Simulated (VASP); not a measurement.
# Ga16HN16 (a cell with a defect) in VASP: settings compared

Aim: see how the results for Ga16HN16 (a cell with a defect) move with the level of theory and the settings. Levels: r2SCAN, PBE, HSE06. Tasks: single point.

Everything below comes from runs of VASP 6.6.1. Logs are shortened: lines on timing, memory, paths and dates and some standing lists are left out, and cuts for length are marked.

### 1 The cell of the first run

The cell holds a defect, 33 atoms: a = 6.437 Å, b = 6.437 Å, c = 10.487 Å, α = 90.00°, β = 90.00°, γ = 120.00°.

### 2 Single point, r2SCAN, collinear spin

Input file POSCAR:

```
Ga16HN16
1.0
    6.4372426918      0.0000000000      0.0000000000
   -3.2186213459      5.5748157015      0.0000000000
    0.0000000000      0.0000000000     10.4870679887
Ga N H
16 16 1
Direct
    0.3329707612      0.1663977791      0.2500366907
    0.1640744659      0.3346885695      0.4997536767
    0.3337287321      0.1661088416      0.7479688514
    0.1636909233      0.3324909173      0.9992609258
    0.3323787852      0.6665596596      0.2518545066
    0.1641642017      0.8347925358      0.4996670126
    0.3330565322      0.6658403164      0.7499592256
    0.1633041576      0.8355852018      0.9987574590
    0.8322509466      0.1665126572      0.2502782767
    0.6641071713      0.3347812501      0.4990098747
    0.8327702507      0.1661442154      0.7483042860
    0.6645673624      0.3343003523      0.9988462913
    0.8323665510      0.6657538706      0.2500523379
    0.6642990341      0.8348930709      0.4997682415
    0.8327586865      0.6650785263      0.7479597161
    0.6665997578      0.8353292764      0.9992310889
    0.3310466122      0.1678151847      0.4384615512
    0.1671961731      0.3366288361      0.1906187308
    0.3355360604      0.1695728273      0.9355342175
    0.1662785953      0.3331405703      0.6881340637
    0.3312323521      0.6678344419      0.4395929752
    0.1670066421      0.8319214825      0.1899736542
    0.3315927835      0.6675324380      0.9390100568
    0.1663288601      0.8327325429      0.6879700662
    0.8311328941      0.1678833603      0.4386586624
    0.6656500637      0.3332873644      0.1880806556
    0.8297771385      0.1693772821      0.9362019620
    0.6661969490      0.3327716042      0.6867602330
    0.8312350011      0.6679800168      0.4384859197
    0.6624431177      0.8318171866      0.1906175449
    0.8294272099      0.6634278894      0.9355145180
    0.6659447436      0.8327659405      0.6881572112
   -0.0013115166      0.0002787668      0.0784667436
```

Input file INCAR.step1:

```
SYSTEM = Ga16HN16
  PREC = Accurate
  ENCUT = 580
  ISMEAR = -1
  SIGMA = 0.01
  LREAL = Auto
  LASPH = .TRUE.
  NELM = 200
  ISPIN = 2
  MAGMOM = 0 0 0 0 0.01 0 0 0 0 0 0 0 0 0 0 0 0 0.07 0.07 0 0.01 0.05 0.01 0 0 0 0.05 0.01 0 0.07 0.07 0 0.55
  NUPDOWN = 1.0
  NBANDS = 170
  GGA = PE
  ALGO = Normal
  EDIFF = 1E-5
  LWAVE = .TRUE.
  LCHARG = .FALSE.
  GGA_COMPAT = .FALSE.
```

Input file INCAR.step2:

```
SYSTEM = Ga16HN16
  PREC = Accurate
  ENCUT = 580
  EDIFF = 1E-6
  ISMEAR = -1
  SIGMA = 0.01
  LREAL = Auto
  LASPH = .TRUE.
  NELM = 200
  ALGO = Normal
  ISIF = 2
  LWAVE = .FALSE.
  LCHARG = .TRUE.
  ISPIN = 2
  MAGMOM = 0 0 0 0 0.01 0 0 0 0 0 0 0 0 0 0 0 0 0.07 0.07 0 0.01 0.05 0.01 0 0 0 0.05 0.01 0 0.07 0.07 0 0.55
  LORBIT = 11
  NUPDOWN = 1.0
  METAGGA = R2SCAN
  LMIXTAU = .TRUE.
  LELF = .TRUE.
  LVHAR = .TRUE.
  NBANDS = 170
  ISTART = 1
  GGA_COMPAT = .FALSE.
```

Input file KPOINTS:

```
Automatic mesh
0
Gamma
  1 1 1
  0.25 0.25 0.25
```

Potentials or basis: VASP PAW PBE potentials, release 64 (Ga_d, N, H).

Started as:

```bash
$ cat potpaw_PBE.64/Ga_d/POTCAR potpaw_PBE.64/N/POTCAR potpaw_PBE.64/H/POTCAR > POTCAR
$ cp INCAR.step1 INCAR
$ mpirun -np 1 vasp_std > vasp.out
$ cp INCAR.step2 INCAR
$ mpirun -np 1 vasp_std > vasp.out
```

OUTCAR:

```text
SYSTEM = Ga16HN16
   PREC = Accurate
   ENCUT = 580
   EDIFF = 1E-6
   ISMEAR = -1
   LREAL = Auto
   LASPH = .TRUE.
   NELM = 200
   ISIF = 2
   ISPIN = 2
   LORBIT = 11
   NUPDOWN = 1.0
   METAGGA = R2SCAN
   ISTART = 1

 ion  position               nearest neighbor table
   1  0.333  0.166  0.250-  26 1.97  22 1.97  18 1.97  17 1.98
   2  0.164  0.335  0.500-  21 1.96  25 1.96  17 1.97  20 1.98
   3  0.334  0.166  0.748-  28 1.96  24 1.96  19 1.97  20 1.97
   4  0.164  0.332  0.999-  23 1.97  27 1.98  19 1.98  18 2.01
   5  0.332  0.667  0.252-  18 1.95  30 1.95  22 1.95  21 1.97
   6  0.164  0.835  0.500-  29 1.96  17 1.96  21 1.97  24 1.97
[... 24 lines left out ...]
  31  0.829  0.663  0.936-  12 1.95  15 1.97   8 1.98  16 1.98
  32  0.666  0.833  0.688-  11 1.96   7 1.97  15 1.97  14 1.98
  33  0.999  0.000  0.078-

  LATTYP: Found a hexagonal cell.
 ALAT       =     6.4372426918
 C/A-ratio  =     1.6291242215

  Lattice vectors:

 A1 = (   6.4372426918,   0.0000000000,   0.0000000000)
 A2 = (  -3.2186213459,   5.5748157015,   0.0000000000)
 A3 = (   0.0000000000,   0.0000000000,  10.4870679887)

Analysis of symmetry for initial positions (statically):
=====================================================================
 Subroutine PRICEL returns:
 Original cell was already a primitive cell.

 Routine SETGRP: Setting up the symmetry group for a
 hexagonal supercell.

 Subroutine GETGRP returns: Found  1 space group operations
 (whereof  1 operations were pure point group operations)
 out of a pool of 24 trial point group operations.

The static configuration has the point symmetry C_1 .

Analysis of symmetry for dynamics (positions and initial velocities):
=====================================================================
 Subroutine PRICEL returns:
 Original cell was already a primitive cell.

 Routine SETGRP: Setting up the symmetry group for a
 hexagonal supercell.

 Subroutine GETGRP returns: Found  1 space group operations
 (whereof  1 operations were pure point group operations)
 out of a pool of 24 trial point group operations.

The dynamic configuration has the point symmetry C_1 .

Analysis of structural, dynamic, and magnetic symmetry:
=====================================================================
 Subroutine PRICEL returns:
 Original cell was already a primitive cell.

 Routine SETGRP: Setting up the symmetry group for a
 hexagonal supercell.

 Subroutine GETGRP returns: Found  1 space group operations
 (whereof  1 operations were pure point group operations)
 out of a pool of 24 trial point group operations.

The overall configuration has the point symmetry C_1 .

 Subroutine INISYM returns: Found  1 space group operations
 (whereof  1 operations are pure point group operations),
 and found     1 'primitive' translations

----------------------------------------------------------------------------------------

                                     Primitive cell

  volume of cell :     376.3436

  direct lattice vectors                    reciprocal lattice vectors
     6.437242692  0.000000000  0.000000000     0.155346015  0.089689064  0.000000000
    -3.218621346  5.574815702  0.000000000     0.000000000  0.179378127  0.000000000
     0.000000000  0.000000000 10.487067989     0.000000000  0.000000000  0.095355537

  length of vectors
     6.437242692  6.437242692 10.487067989     0.179378127  0.179378127  0.095355537

  position of ions in fractional coordinates (direct lattice)
     0.332970761  0.166397779  0.250036691
     0.164074466  0.334688570  0.499753677
     0.333728732  0.166108842  0.747968851
     0.163690923  0.332490917  0.999260926
     0.332378785  0.666559660  0.251854507
     0.164164202  0.834792536  0.499667013
[... 25 lines left out ...]
     0.665944744  0.832765941  0.688157211
     0.998688483  0.000278767  0.078466744

  ion indices of the primitive-cell ions
   primitive index   ion index
                 1           1
                 2           2
                 3           3
                 4           4
                 5           5
                 6           6
[... 25 lines left out ...]
                32          32
                33          33

----------------------------------------------------------------------------------------

 KPOINTS: Automatic mesh

Automatic generation of k-mesh.
[... 30 lines left out ...]
   number of dos      NEDOS =    301   number of ions     NIONS =     33
   total plane-waves  NPLWV = 244944
   dimension x,y,z NGX =    54 NGY =   54 NGZ =   84
   dimension x,y,z NGXF=   108 NGYF=  108 NGZF=  168
   ions per type =              16  16   1
   NGX,Y,Z   is equivalent  to a cutoff of  13.95, 13.95, 13.32 a.u.
   NGXF,Y,Z  is equivalent  to a cutoff of  27.89, 27.89, 26.63 a.u.
 SYSTEM =  Ga16HN16
   PREC   = accura    normal or accurate (medium, high low for compatibility)
   ISTART =      1    job   : 0-new  1-cont  2-samecut
   ICHARG =      0    charge: 1-file 2-atom 10-const
   ISPIN  =      2    spin polarized calculation?
   LNONCOLLINEAR =      F non collinear calculations
   LSORBIT =      F    spin-orbit coupling
   LASPH  =      T    aspherical Exc in radial PAW
   ENCUT  =  580.0 eV  42.63 Ry    6.53 a.u.  12.64 12.64 20.59*2*pi/ulx,y,z
   NELM   =    200;   NELMIN=  2; NELMDL=  0     # of ELM steps
   EDIFF  = 0.1E-05   stopping-criterion for ELM
   LREAL  =      T    real-space projection
   EDIFFG = 0.1E-04   stopping-criterion for IOM
   NSW    =      0    number of steps for IOM
   IBRION =     -1    ionic relax: 0-MD 1-quasi-New 2-CG
   NFREE  =      0    steps in history (QN), initial steepest desc. (CG)
   ISIF   =      2    stress and relaxation
   ISYM   =      2    0-nonsym 1-usesym 2-fastsym
   POTIM  = 0.5000    time-step for ionic-motion
   TEBEG  =    0.0;   TEEND  =   0.0 temperature during run
   PSTRESS=    0.0 pullay stress
   NELECT =     289.0000    total number of electrons
   NUPDOWN=       1.0000    fix difference up-down
   EMIN   =  10.00;   EMAX   =-10.00  energy-range for DOS
   EFERMI =   0.00;   METHOD = LEGACY
   ISMEAR =    -1;   SIGMA  =   0.01  broadening in eV -4-tet -1-fermi 0-gaus
   EFERMI_NEDOS =   21; number of points for ismear=-14 and -15
   IALGO  =     38    algorithm
   IMIX   =      4    mixing-type and parameters
     AMIX     =   0.40;   BMIX     =  1.00
     AMIX_MAG =   1.60;   BMIX_MAG =  1.00
  volume/ion in A,a.u.               =      11.40        76.96
  Fermi-wavevector in a.u.,A,eV,Ry     =   1.499153  2.832988 30.578545  2.247460
  Thomas-Fermi vector in A             =   2.610820
   LORBIT       =     11    0 simple, 1 ext, 2 COOP (PROOUT), +10 PAW based schemes
   METAGGA = R2SCAN    functional components
   LHFCALC =     F    Hartree Fock is set to
   AEXX    =    0.0000 exact exchange contribution
   IVDW    =     0    specifies the selected vdW correction
   LEPSILON=     F    determine dielectric tensor
   LRPA    =     F    only Hartree local field effects (RPA)
 spin polarized calculation
  energy-cutoff  :      580.00
  volume of cell :      376.34
 maximum number of plane-waves:     11932
 NGX is ok and might be reduce to    54
   NGX = 25   NGY = 25   NGZ = 41

 number of electron     288.9999986 magnetization       1.0000000

 Free energy of the ion-electron system (eV)
  ---------------------------------------------------
  ext. energy  EPLUGINS =         0.00000000
  ---------------------------------------------------
  free energy    TOTEN  =      -354.85610381 eV

  energy without entropy =     -354.85610381  energy(sigma->0) =     -354.85610381

 E-fermi :   4.5045     XC(G=0): -12.5280

 val. band max:        4.9879953038   @ k =  -0.2500   0.5000   0.2500
 cond. band min:       7.0339279025   @ k =   0.5000  -0.2500   0.2500
 fundamental gap:      2.0459325986
 Fermi energy:         5.2273171300

 spin component 1

 k-point     1 :       0.2500    0.2500    0.2500
  band No.  band energies     occupation
      1     -11.4359      1.00000
      2     -11.2051      1.00000
      3     -11.1168      1.00000
      4     -11.1041      1.00000
      5     -10.9669      1.00000
      6     -10.9571      1.00000
[... 943 lines left out ...]
    155      11.1159      0.00000
    156      11.2647      0.00000
 Fermi energy:         4.5044731821

 spin component 2

 k-point     1 :       0.2500    0.2500    0.2500
  band No.  band energies     occupation
      1     -11.3961      1.00000
      2     -11.1646      1.00000
      3     -11.0833      1.00000
      4     -11.0757      1.00000
      5     -10.9335      1.00000
      6     -10.9237      1.00000
[... 943 lines left out ...]
    155      11.1411      0.00000
    156      11.2977      0.00000
 [bands above 156 left out]

------------------------ aborting loop because EDIFF is reached ----------------------------------------

  FORCE on cell =-STRESS in cart. coord.  units (eV):
  Direction    XX          YY          ZZ          XY          YZ          ZX
  --------------------------------------------------------------------------------------
  -------------------------------------------------------------------------------------
  Total      -13.6366636    -13.3601041     -6.3037050      0.1987276      0.0344453     -0.0000889
  in kB      -58.0542780    -56.8769032    -26.8362596      0.8460271      0.1466413     -0.0003784
  external PRESSURE =     -47.2558136 kB  Pullay stress =       0.0000000 kB

 VOLUME and BASIS-vectors are now :
 -----------------------------------------------------------------------------
  energy-cutoff  :      580.00
  volume of cell :      376.34
      direct lattice vectors                 reciprocal lattice vectors
     6.437242692  0.000000000  0.000000000     0.155346015  0.089689064  0.000000000
    -3.218621346  5.574815702  0.000000000     0.000000000  0.179378127  0.000000000
     0.000000000  0.000000000 10.487067989     0.000000000  0.000000000  0.095355537

 POSITION                                       TOTAL-FORCE (eV/Angst)
 -----------------------------------------------------------------------------------
      1.60784      0.92764      2.62215        -0.044919      0.062177      0.017647
     -0.02105      1.86583      5.24095         0.064469     -0.028095     -0.010031
      1.61365      0.92603      7.84400        -0.061338      0.051683      0.002733
     -0.01644      1.85358     10.47932         0.056323      0.028331     -0.024488
     -0.00580      3.71595      2.64122        -0.036654      0.029529     -0.005628
     -1.63012      4.65381      5.24004         0.065406     -0.033210     -0.009454
[... 25 lines left out ...]
      1.60649      4.64252      7.21675        -0.003658     -0.003579     -0.003899
      6.42790      0.00155      0.82289        -0.004983      0.001671     -0.012715
 -----------------------------------------------------------------------------------
    total drift:                                0.047424      0.016207     -0.160076

  FREE ENERGIE OF THE ION-ELECTRON SYSTEM (eV)
  ---------------------------------------------------
  free  energy   TOTEN  =      -354.8561038111 eV

  energy  without entropy=     -354.8561038111  energy(sigma->0) =     -354.85610381

 total charge

# of ion       s       p       d       tot
------------------------------------------
    1        0.759   0.839  10.170  11.768
    2        0.759   0.843  10.173  11.775
    3        0.759   0.847  10.175  11.781
    4        0.751   0.826  10.170  11.747
    5        0.761   0.865  10.180  11.807
    6        0.759   0.844  10.173  11.776
[... 25 lines left out ...]
   32        1.239   2.506   0.000   3.745
   33        0.475   0.011   0.000   0.487
--------------------------------------------------
tot         32.439  53.535 162.766 248.740

 magnetization (x)

# of ion       s       p       d       tot
------------------------------------------
    1       -0.000  -0.001  -0.000  -0.002
    2       -0.000   0.000   0.000   0.000
    3        0.000   0.001   0.001   0.002
    4       -0.005  -0.009   0.012  -0.002
    5        0.002   0.029   0.005   0.035
    6       -0.000   0.000   0.000   0.000
[... 25 lines left out ...]
   32       -0.000   0.000   0.000   0.000
   33        0.306   0.002   0.000   0.308
--------------------------------------------------
tot          0.316   0.326   0.051   0.692
```

Run time: 71 min. Hardware: 1 thread of Intel Xeon 6975P-C (Granite Rapids), shared host; peak memory 1.2 GiB.

Results:

```yaml
Free_energy: -354.8561 eV
Pressure: -4.7 GPa
Largest_force: 0.131 eV/Å
Net_moment: 1.00 μB per cell
Site_moments: Ga -0.00, +0.00, +0.04 (each value once); N -0.00, +0.05, +0.06, +0.00, +0.01 (each value once); H +0.31 μB
Valence_electrons_inside_the_program's_atomic_spheres: Ga 11.77, 11.78, 11.75, 11.81, 11.79 (each value once); N 3.75, 3.74, 3.73 (each value once); H 0.49
```

Forces on the atoms (eV/Å):
```
Ga  -0.045  0.062  0.018
Ga   0.064 -0.028 -0.010
Ga  -0.061  0.052  0.003
Ga   0.056  0.028 -0.024
Ga  -0.037  0.030 -0.006
Ga   0.065 -0.033 -0.009
Ga  -0.049  0.039 -0.009
Ga   0.115 -0.062 -0.014
Ga  -0.056  0.048  0.005
Ga   0.064 -0.030  0.001
Ga  -0.054  0.040  0.002
Ga   0.051 -0.023 -0.015
Ga  -0.065  0.026  0.019
Ga   0.060 -0.037 -0.009
Ga  -0.067  0.046  0.003
Ga   0.004 -0.059 -0.024
N   -0.005 -0.004  0.007
N    0.016 -0.044 -0.037
N   -0.034 -0.011  0.060
N   -0.006 -0.010 -0.002
N   -0.020  0.007  0.007
N    0.012 -0.014  0.033
N   -0.016  0.004 -0.005
N   -0.006 -0.008  0.015
N   -0.004 -0.002 -0.010
N    0.003 -0.011  0.005
N    0.005 -0.011 -0.023
N   -0.002 -0.005  0.008
N   -0.005 -0.006  0.005
N    0.036 -0.007 -0.038
N   -0.011  0.026  0.062
N   -0.004 -0.004 -0.004
H   -0.005  0.002 -0.013
```

Stress tensor (GPa, compression positive):
```
-5.81  0.08  0.00
 0.08 -5.69  0.01
 0.00  0.01 -2.68
```

Caveat: the k points lie up to 0.56 Å⁻¹ apart; the PAW data sets were made with another functional, which shifts forces and pressure a little; the total moment is fixed, so each spin has its own Fermi level and the state may be an excited one.

[end of part 1 of 2]
